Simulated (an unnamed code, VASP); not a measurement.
**One calculation of Ge2Sb2Te5, two programs**

```
CELL_PARAMETERS angstrom
4.47610 0.00000 0.00000
-2.23805 3.87642 0.00000
0.00000 0.00000 16.64980
ATOMIC_POSITIONS crystal
Ge 0.00000 0.00000 0.33132
Ge 0.00000 0.00000 0.66868
Sb 0.33333 0.66667 0.11210
Sb 0.66667 0.33333 0.88790
Te 0.00000 0.00000 0.00000
Te 0.33333 0.66667 0.79143
Te 0.66667 0.33333 0.20857
Te 0.33333 0.66667 0.40960
Te 0.66667 0.33333 0.59040
```

Alike in both runs: task single point; functional PBE; k mesh 9 × 9 × 2; occupations gaussian, width 0.03 eV; no spin polarisation.

|  | VASP | unnamed code |
| --- | --- | --- |
| version | VASP 6.6.1 | unnamed code |
| potentials or method | VASP PAW PBE potentials, release 64 (Ge_d, Sb, Te) | scalar-relativistic, plane waves, PAW |
| plane-wave cutoff (eV) | 500 | 420 |
| valence electrons in the cell | 68 | 138 |

```tsv
	VASP	unnamed code	unnamed code less VASP
gap on the k mesh at the Fermi level (eV)	0.12	0.12	+0.003
least direct gap on the mesh (eV)	0.26	0.27	+0.009
pressure (GPa)	-0.9	-0.9	+0.02
traceless stress, the component that is largest in VASP (GPa)	2.45	2.47	+0.016
rms of the force components (eV/Å)	0.063	0.060	-0.0029
```

Atom by atom the forces differ by 0.006 eV/Å (rms over components). VASP's potentials hold 68 valence electrons a cell and the unnamed code's 138, so a difference there can come from the potentials and not from the codes.

Spin-orbit coupling is off throughout.

Cost of the runs:

|  | VASP | unnamed code |
| --- | --- | --- |
| wall time | not given | 7.4 s |
| run on | 1 core | 2 threads |
| processor | virtual AMD Turin | Intel Xeon 6975P-C (Granite Rapids) |
| launch command | `mpirun -np 1 vasp_std > vasp.out` | `dft run input.yaml --threads 2 --pin off --max-ram 4096MiB --backend cpu --events-out ev --progress --plain --runs-dir out` |

Each time is that of a single run on a host shared with other jobs, which can slow it. A time includes anything else that the run computed. The unnamed code was a development build.
